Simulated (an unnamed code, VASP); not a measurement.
## Two plane-wave programs on Te3Pb4Se

INCAR

```
SYSTEM = Te3Pb4Se
  PREC = Accurate
  ENCUT = 500
  EDIFF = 1E-6
  ISMEAR = 0
  SIGMA = 0.01
  LREAL = .False.
  LASPH = .True.
  NELM = 120
  ALGO = Normal
  ISIF = 2
  LWAVE = .False.
  LCHARG = .False.
  GGA = RE
  NBANDS = 50
  GGA_COMPAT = .False.
```

KPOINTS

```
Automatic mesh
0
Gamma
  8 8 4
  0 0 0
```

The input POSCAR:

```
Te3Pb4Se
1.0
    4.5925128148      0.0000000000      0.0000000000
    0.0000000000      4.5925128148      0.0000000000
    0.0000000000      0.0000000000     12.9616673446
Te Pb Se
3 4 1
Direct
    0.0000000000      0.0000000000      0.0000000000
    0.5000000000      0.5000000000      0.2510154964
    0.5000000000      0.5000000000      0.7489845036
    0.0000000000      0.0000000000      0.7415793998
    0.5000000000      0.5000000000      0.0000000000
    0.0000000000      0.0000000000      0.2584206002
    0.5000000000      0.5000000000      0.5000000000
    0.0000000000      0.0000000000      0.5000000000
```

Input for the unnamed code:

```yaml
crystal:
  lattice:
    - [4.5925128148, 0.0, 0.0]
    - [0.0, 4.5925128148, 0.0]
    - [0.0, 0.0, 12.9616673446]
  atoms:
    - { symbol: Te, position: [0.0, 0.0, 0.0] }
    - { symbol: Te, position: [0.5, 0.5, 0.2510154964] }
    - { symbol: Te, position: [0.5, 0.5, 0.7489845036] }
    - { symbol: Pb, position: [0.0, 0.0, 0.7415793998] }
    - { symbol: Pb, position: [0.5, 0.5, 0.0] }
    - { symbol: Pb, position: [0.0, 0.0, 0.2584206002] }
    - { symbol: Pb, position: [0.5, 0.5, 0.5] }
    - { symbol: Se, position: [0.0, 0.0, 0.5] }
kpoints:
  mp_grid: { grid: [8, 8, 4] }
hamiltonian:
  xc: revpbe
scf:
  occupations: { method: fixed }
  lower_state_search: standard
output:
  forces: true
  eigenvalues: true
  stress: true
```

Alike in both runs: task single point; functional revPBE; k mesh 8 × 8 × 4; no spin polarisation.

```csv
,VASP,unnamed code
version,VASP 6.6.1,unnamed code
potentials or method,"VASP PAW PBE potentials, release 64 (Te, Pb_d, Se)","scalar-relativistic, plane waves, PAW"
plane-wave cutoff (eV),500,420
occupations,"gaussian, width 0.01 eV",fixed
valence electrons in the cell,80,120
```

VASP gave:

| Property | Result |
| --- | --- |
| gap on the k mesh at the Fermi level (eV) | 0.50 |
| pressure (GPa) | 1.0 |

Q: What did the unnamed code give for the same quantities?

A: gap on the k mesh at the Fermi level (eV): 0.50; pressure (GPa): 1.1.

VASP's potentials were made for PBE, not for revPBE. VASP's potentials hold 80 valence electrons a cell and the unnamed code's 120, so a difference there can come from the potentials and not from the codes.

Spin-orbit coupling is off throughout.

Run times:

- unnamed code: 13 s of wall time on 4 threads of an Arm Neoverse V2, started by `dft run input.yaml --threads 4 --pin off --max-ram 8192MiB --backend cpu --events-out ev --progress --plain --runs-dir out`.

Each run was timed once on a shared host, so it is rough. A time includes anything else that the run computed. The unnamed code was a development build. These times show the scale of the cost.
